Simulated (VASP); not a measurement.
# Hf2Ti2Ge3 (R-3m) in VASP: notebook, part 2 of 2

VASP 6.6.1. Earlier steps stand in the parts before.

## Step 3: Single point, PBE, collinear spin

Contents of INCAR:

```
SYSTEM = Hf2Ti2Ge3
ALGO = Normal
EDIFF = 1E-6
ENCUT = 520
GGA = PE
ISIF = 2
ISMEAR = 0
ISPIN = 2
LASPH = .True.
LCHARG = .False.
LMAXMIX = 4
LORBIT = 11
LREAL = .False.
LWAVE = .False.
MAGMOM = 0 0 1 1 0 0 0
NBANDS = 56
NELM = 150
PREC = Accurate
SIGMA = 0.1
```

Contents of KPOINTS:

```
k-points
0
Gamma
  6 6 6
  0 0 0
```

Contents of POSCAR:

```
Hf2Ti2Ge3
1.0
    1.9095126918      1.1024576667     10.7852054357
   -1.9095126918      1.1024576667     10.7852054357
    0.0000000000     -2.2049153333     10.7852054357
Hf Ti Ge
2 2 3
Direct
    0.2864146568      0.2864146568      0.2864146568
    0.7135853432      0.7135853432      0.7135853432
    0.1364481750      0.1364481750      0.1364481750
    0.8635518250      0.8635518250      0.8635518250
    0.0000000000      0.0000000000      0.0000000000
    0.4309671628      0.4309671628      0.4309671628
    0.5690328372      0.5690328372      0.5690328372
```

Potentials or basis: VASP PAW PBE potentials, release 64 (Hf_pv, Ti_sv, Ge_d).

Launch:

```
$ cat potpaw_PBE.64/Hf_pv/POTCAR potpaw_PBE.64/Ti_sv/POTCAR potpaw_PBE.64/Ge_d/POTCAR > POTCAR
$ mpirun -np 1 vasp_std > vasp.out
```

OUTCAR:

```text
SYSTEM = Hf2Ti2Ge3
   EDIFF = 1E-6
   ENCUT = 520
   GGA = PE
   ISIF = 2
   ISMEAR = 0
   ISPIN = 2
   LASPH = .True.
   LORBIT = 11
   LREAL = .False.
   NELM = 150
   PREC = Accurate

 ion  position               nearest neighbor table
   1  0.286  0.286  0.286-   5 2.68   5 2.68   5 2.68   7 2.75   7 2.75   7 2.75   2 3.75   2 3.75
                             2 3.75
   2  0.714  0.714  0.714-   5 2.68   5 2.68   5 2.68   6 2.75   6 2.75   6 2.75   1 3.75   1 3.75
                             1 3.75
   3  0.136  0.136  0.136-   6 2.54   6 2.54   6 2.54
   4  0.864  0.864  0.864-   7 2.54   7 2.54   7 2.54
   5  0.000  0.000  0.000-   2 2.68   2 2.68   1 2.68   1 2.68   2 2.68   1 2.68
   6  0.431  0.431  0.431-   3 2.54   3 2.54   3 2.54   2 2.75   2 2.75   2 2.75
   7  0.569  0.569  0.569-   4 2.54   4 2.54   4 2.54   1 2.75   1 2.75   1 2.75

  LATTYP: Found a trigonal (rhomboedric) cell.
 ALAT       =    11.0082836045
 COS(alpha) =     0.9398222598

  Lattice vectors:

 A1 = (   1.9095126918,   1.1024576667,  10.7852054357)
 A2 = (  -1.9095126918,   1.1024576667,  10.7852054357)
 A3 = (   0.0000000000,  -2.2049153333,  10.7852054357)

[... 3008 lines left out ...]
  external PRESSURE =      -1.0493450 kB  Pullay stress =       0.0000000 kB

 VOLUME and BASIS-vectors are now :
 -----------------------------------------------------------------------------
  energy-cutoff  :      520.00
  volume of cell :      136.23
      direct lattice vectors                 reciprocal lattice vectors
     1.909512692  1.102457667 10.785205436     0.261846911  0.151177385  0.030906535
    -1.909512692  1.102457667 10.785205436    -0.261846911  0.151177385  0.030906535
     0.000000000 -2.204915333 10.785205436     0.000000000 -0.302354769  0.030906535

 POSITION                                       TOTAL-FORCE (eV/Angst)
 -----------------------------------------------------------------------------------
      0.00000      0.00000      9.26712         0.000000      0.000000      0.013060
      0.00000      0.00000     23.08849         0.000000     -0.000000     -0.013060
      0.00000      0.00000      4.41486         0.000000      0.000000      0.010930
      0.00000      0.00000     27.94075         0.000000     -0.000000     -0.010930
      0.00000      0.00000      0.00000         0.000000     -0.000000      0.000000
      0.00000      0.00000     13.94421         0.000000     -0.000000     -0.006713
      0.00000      0.00000     18.41141         0.000000      0.000000      0.006713
 -----------------------------------------------------------------------------------
    total drift:                               -0.000000      0.000000     -0.000000

  FREE ENERGIE OF THE ION-ELECTRON SYSTEM (eV)
  ---------------------------------------------------
  free  energy   TOTEN  =       -51.3107800769 eV

  energy  without entropy=      -51.2934788601  energy(sigma->0) =      -51.30212947

 total charge

# of ion       s       p       d       tot
------------------------------------------
    1        0.285   6.383   1.592   8.260
    2        0.285   6.383   1.592   8.260
    3        2.184   6.084   1.947  10.214
    4        2.184   6.084   1.947  10.214
    5        1.145   1.479  10.011  12.635
    6        1.155   1.405  10.010  12.569
    7        1.155   1.405  10.010  12.569
--------------------------------------------------
tot          8.392  29.222  37.108  74.722

 magnetization (x)

# of ion       s       p       d       tot
------------------------------------------
    1       -0.000  -0.000  -0.000  -0.000
    2       -0.000  -0.000  -0.000  -0.000
    3        0.000   0.000   0.000   0.000
    4        0.000   0.000   0.000   0.000
    5        0.000   0.000  -0.000   0.000
    6       -0.000  -0.000   0.000  -0.000
    7       -0.000  -0.000   0.000  -0.000
--------------------------------------------------
tot          0.000  -0.000   0.001   0.001
```

OSZICAR:

```text
N       E                     dE             d eps       ncg     rms          rms(c)
DAV:   1     0.108799909829E+04    0.10880E+04   -0.40416E+04  9208   0.332E+03
DAV:   2     0.153179597768E+03   -0.93482E+03   -0.89872E+03  7216   0.952E+02
DAV:   3    -0.335270405791E+02   -0.18671E+03   -0.18077E+03  8464   0.245E+02
[... 11 lines left out ...]
DAV:  15    -0.513107329902E+02   -0.20860E-04   -0.62287E-05 10208   0.531E-02    0.379E-02
DAV:  16    -0.513107516942E+02   -0.18704E-04   -0.54862E-05  8912   0.395E-02    0.271E-02
DAV:  17    -0.513107678400E+02   -0.16146E-04   -0.23961E-05  7920   0.215E-02    0.122E-02
DAV:  18    -0.513107762448E+02   -0.84048E-05   -0.10985E-05  7384   0.102E-02    0.123E-02
DAV:  19    -0.513107793306E+02   -0.30858E-05   -0.10326E-05  7368   0.117E-02    0.396E-03
DAV:  20    -0.513107800769E+02   -0.74625E-06   -0.26678E-06  6360   0.536E-03
   1 F= -.51310780E+02 E0= -.51302129E+02  d E =-.173012E-01  mag=     0.0002
```

Run time: 64 min. Hardware: 1 thread of Intel Xeon 6975P-C (Granite Rapids), shared host; peak memory 1.7 GiB.

Results:

| Quantity | Value |
| --- | --- |
| Free energy | -51.3108 eV |
| Pressure | -0.1 GPa |
| Largest force | 0.013 eV/Å |
| Band gap on the k mesh | zero (filled and empty bands overlap) |
| Net moment | 0.00 μB per cell |
| Valence electrons inside the program's atomic spheres | Hf 8.26; Ti 10.21; Ge 12.63, 12.57 (each value once) |

Forces in eV/Å, atoms in the order of the input:
```
Hf   0.000  0.000  0.013
Hf   0.000  0.000 -0.013
Ti   0.000  0.000  0.011
Ti   0.000  0.000 -0.011
Ge   0.000  0.000  0.000
Ge   0.000  0.000 -0.007
Ge   0.000  0.000  0.007
```

Stress tensor (GPa, compression positive):
```
-0.14  0.00  0.00
 0.00 -0.14  0.00
 0.00  0.00 -0.03
```

Levels at points of the mesh, in eV from the Fermi level:
Spin up:
| k point | band 41 | band 42 | band 43 | band 44 | band 45 | band 46 |
| --- | --- | --- | --- | --- | --- | --- |
| (0.00, 0.00, 0.00) | -0.30 | 0.30 | 0.65 | 0.65 | 0.84 | 0.84 |
| (0.50, 0.00, 0.00) | -1.04 | -0.55 | -0.43 | 0.57 | 0.97 | 1.02 |
| (0.50, 0.50, 0.00) | -1.19 | -0.64 | -0.49 | 0.79 | 1.23 | 1.38 |
| (0.50, 0.50, 0.50) | -0.51 | 0.21 | 0.21 | 0.43 | 1.22 | 1.22 |
Spin down:
| k point | band 41 | band 42 | band 43 | band 44 | band 45 | band 46 |
| --- | --- | --- | --- | --- | --- | --- |
| (0.00, 0.00, 0.00) | -0.30 | 0.30 | 0.65 | 0.65 | 0.84 | 0.84 |
| (0.50, 0.00, 0.00) | -1.04 | -0.55 | -0.43 | 0.57 | 0.97 | 1.02 |
| (0.50, 0.50, 0.00) | -1.19 | -0.64 | -0.49 | 0.79 | 1.23 | 1.38 |
| (0.50, 0.50, 0.50) | -0.51 | 0.21 | 0.21 | 0.43 | 1.22 | 1.22 |

Caveat: spin-orbit coupling is left out, which moves the levels of the heavy elements.

## Step 4: Relaxation of cell and atoms, PBE

This run uses another cell than the first one, of 15.79 Å³/atom.

Contents of INCAR:

```
PREC = Accurate ; ENCUT = 600
EDIFF = 1E-6 ; ISMEAR = 0
SIGMA = 0.2 ; LREAL = False
LASPH = True ; NELM = 100
ALGO = Normal ; ISIF = 3
LWAVE = False ; LCHARG = False
GGA = PE ; IBRION = 2
NSW = 36 ; EDIFFG = -0.08
```

Contents of KPOINTS:

```
regular mesh
0
Gamma
  4 4 4
```

Contents of POSCAR:

```
Hf2Ti2Ge3
1.0
    2.6936010700      1.5551513000      4.3986340800
   -2.6936010700      1.5551513000      4.3986340800
    0.0000000000     -3.1103026100      4.3986340800
Hf Ti Ge
2 2 3
Direct
    0.0000000000      0.0000000000      0.0000000000
    0.5000000000      0.5000000000      0.5000000000
    0.7149999700      0.7149999700      0.7149999700
    0.2850000300      0.2850000300      0.2850000300
    0.5000000000      0.0000000000      0.0000000000
    0.0000000000      0.0000000000      0.5000000000
    0.0000000000      0.5000000000      0.0000000000
```

Potentials or basis: VASP PAW PBE potentials, release 64 (Hf_pv, Ti_sv, Ge_d).

Launch:

```
$ cat potpaw_PBE.64/Hf_pv/POTCAR potpaw_PBE.64/Ti_sv/POTCAR potpaw_PBE.64/Ge_d/POTCAR > POTCAR
$ mpirun -np 1 vasp_std > vasp.out
```

OUTCAR:

```text
PREC = Accurate
   ENCUT = 600
   EDIFF = 1E-6
   ISMEAR = 0
   LREAL = False
   LASPH = True
   NELM = 100
   ISIF = 3
   GGA = PE
   IBRION = 2
   NSW = 36
   EDIFFG = -0.08

 ion  position               nearest neighbor table
   1  0.000  0.000  0.000-   5 2.69   7 2.69   7 2.69   5 2.69   6 2.69   6 2.69   4 3.18   3 3.18
                             4 3.18   3 3.18   4 3.18   3 3.18   2 3.81   2 3.81   2 3.81   2 3.81
   2  0.500  0.500  0.500-   6 2.69   6 2.69   5 2.69   5 2.69   7 2.69   7 2.69   3 2.84   4 2.84
                             1 3.81   1 3.81   1 3.81   1 3.81   1 3.81   1 3.81
   3  0.715  0.715  0.715-   6 2.20   5 2.20   7 2.20   2 2.84   1 3.18   1 3.18   1 3.18
   4  0.285  0.285  0.285-   6 2.20   5 2.20   7 2.20   2 2.84   1 3.18   1 3.18   1 3.18
   5  0.500  0.000  0.000-   3 2.20   4 2.20   7 2.69   7 2.69   2 2.69   2 2.69   6 2.69   6 2.69
                             1 2.69   1 2.69
   6  0.000  0.000  0.500-   3 2.20   4 2.20   2 2.69   2 2.69   5 2.69   7 2.69   7 2.69   5 2.69
                             1 2.69   1 2.69
   7  0.000  0.500  0.000-   3 2.20   4 2.20   5 2.69   5 2.69   2 2.69   6 2.69   2 2.69   6 2.69
[... 1018 lines left out ...]

 number of electron      85.9999981 magnetization

------------------------ aborting loop because EDIFF is reached ----------------------------------------
[... 77 lines left out ...]
--------------------------------------- Ionic step       10  -------------------------------------------

 number of electron      85.9999979 magnetization

 Free energy of the ion-electron system (eV)
  ---------------------------------------------------
  ext. energy  EPLUGINS =         0.00000000
  ---------------------------------------------------
  free energy    TOTEN  =       -50.21842126 eV

  energy without entropy =      -50.12207782  energy(sigma->0) =      -50.17024954

 E-fermi :   7.0295     XC(G=0): -11.5348

 val. band max:        6.9984175341   @ k =   0.2500   0.2500  -0.2500
 cond. band min:       7.0607641873   @ k =   0.2500   0.2500  -0.0000
 fundamental gap:      0.0623466532
 Fermi energy:         7.0295460434

 k-point     1 :       0.0000    0.0000    0.0000
  band No.  band energies     occupation
      1     -49.8868      2.00000
      2     -49.8745      2.00000
      3     -26.1886      2.00000
      4     -26.1816      2.00000
      5     -26.1816      2.00000
      6     -26.1688      2.00000
[... 725 lines left out ...]
  FREE ENERGIE OF THE ION-ELECTRON SYSTEM (eV)
  ---------------------------------------------------
  free  energy   TOTEN  =       -50.2184212627 eV

  energy  without entropy=      -50.1220778151  energy(sigma->0) =      -50.17024954

 reached required accuracy - stopping structural energy minimisation
```

Wall time 16 min (1 thread of AMD EPYC 7R13 (Zen 3), shared host); peak memory 0.36 GiB.

Results:

```
Free energy                           : -50.2184 eV
Relaxed volume                        : 18.49 Å³/atom
Relaxed cell                          : a = 5.819 Å, b = 5.819 Å, c = 5.819 Å, α = 56.91°, β = 56.91°, γ = 56.91°
Space group after relaxing (to 0.1 Å) : R-3m (No. 166)
Energy gained by relaxing             : 576.6 meV/atom
Ionic steps                           : 10
Pressure after relaxing               : 0.0 GPa
Largest force after relaxing          : 0.052 eV/Å
Band gap on the k mesh                : zero (bands 43 and 44 overlap by 1.12 eV)
```

Forces on the atoms (eV/Å):
```
Hf   0.000  0.000  0.000
Hf   0.000  0.000  0.000
Ti   0.000  0.000  0.052
Ti   0.000  0.000 -0.052
Ge   0.000  0.000  0.000
Ge   0.000  0.000  0.000
Ge   0.000  0.000  0.000
```

Step by step:
```
step  energy change (eV)  largest force (eV/Å)  pressure (GPa)  volume (Å³)
   1              0.0000                8.4823           38.59       110.55
   2              0.4343                1.1438          -18.01       183.07
   3             -3.8266                0.4313           -4.92       137.84
   4             -3.8661                0.7003           -3.13       135.56
   5             -3.8731                0.8969           -1.85       134.05
   6             -3.9834                0.5531           -0.16       130.76
   7             -4.0183                0.2107            1.66       127.89
   8             -4.0298                0.2442           -0.87       130.22
   9             -4.0347                0.0899            0.00       129.38
  10             -4.0359                0.0519            0.02       129.40
```

Final structure:
```cif
data_structure
_symmetry_space_group_name_H-M 'P 1'
_symmetry_Int_Tables_number 1
_cell_length_a 5.8191
_cell_length_b 5.8191
_cell_length_c 5.8191
_cell_angle_alpha 56.910
_cell_angle_beta 56.910
_cell_angle_gamma 56.910
_cell_volume 129.40
loop_
_atom_site_label
_atom_site_type_symbol
_atom_site_fract_x
_atom_site_fract_y
_atom_site_fract_z
_atom_site_occupancy
Hf1 Hf 0.00000 0.00000 0.00000 1
Hf2 Hf 0.50000 0.50000 0.50000 1
Ti1 Ti 0.69405 0.69405 0.69405 1
Ti2 Ti 0.30595 0.30595 0.30595 1
Ge1 Ge 0.50000 0.00000 0.00000 1
Ge2 Ge 0.00000 0.00000 0.50000 1
Ge3 Ge 0.00000 0.50000 0.00000 1
```

Levels at points of the mesh, in eV from the Fermi level:
```csv
k point,band 39,band 40,band 41,band 42,band 43,band 44,band 45,band 46,band 47,band 48
"(0.00, 0.00, 0.00)",-1.60,-1.52,-1.52,-0.42,0.74,0.74,0.77,1.09,1.26,1.26
"(0.50, 0.00, 0.00)",-1.44,-1.24,-1.13,-0.57,-0.47,-0.39,0.49,0.68,1.29,1.56
"(0.50, 0.50, 0.50)",-1.59,-1.22,-1.22,-0.54,0.05,0.05,1.20,1.20,1.21,1.21
"(0.50, 0.50, 0.00)",-1.22,-0.85,-0.76,-0.66,-0.16,0.71,0.76,0.77,1.30,1.37
```

Caveat: the volume moved by over 15 % at a fixed basis, so the end points are rough; spin-orbit coupling is left out, which moves the levels of the heavy elements; the relaxation stopped at a loose force limit of 0.08 eV/Å, so its end isn't a converged minimum.

## Step 5: Summary

| task | spin | cell | k mesh | cutoff (eV) | smearing | second try | gap on the mesh (eV) | pressure (GPa) | largest force (eV/Å) |
| --- | --- | --- | --- | --- | --- | --- | --- | --- | --- |
| single point | off | a = 11.008 Å, angles 20.0°, 7 atoms, atomic positions A | 5 × 5 × 5 | 620 | gaussian 0.2 eV | timeout | none | 0.0 | 0.03 |
| single point | collinear | a = 11.008 Å, angles 20.0°, 7 atoms, atomic positions A | 6 × 6 × 6 | 520 | gaussian 0.1 eV | - | none | -0.1 | 0.01 |
| relaxation of cell and atoms | off | relaxed from a = 5.387 Å, angles 60.0°, 7 atoms, atomic positions B | 4 × 4 × 4 | 600 | gaussian 0.2 eV | - | none | 0.0 | 0.05 |

Alike in all rows: level PBE; potentials or basis VASP PAW PBE potentials, release 64 (Hf_pv, Ti_sv, Ge_d).

Caveats: some runs use coarse meshes; spin-orbit coupling is left out, which moves the levels of the heavy elements; the volume moved by over 15 % at a fixed basis, so the end points are rough (at least some runs); the relaxation stopped at a loose force limit of 0.08 eV/Å, so its end isn't a converged minimum (at least some runs).

Total energies depend on the potentials used, so only differences within one code and one set of settings carry meaning.

The gap in the log of VASP goes by the Fermi energy; the results here count the filled bands.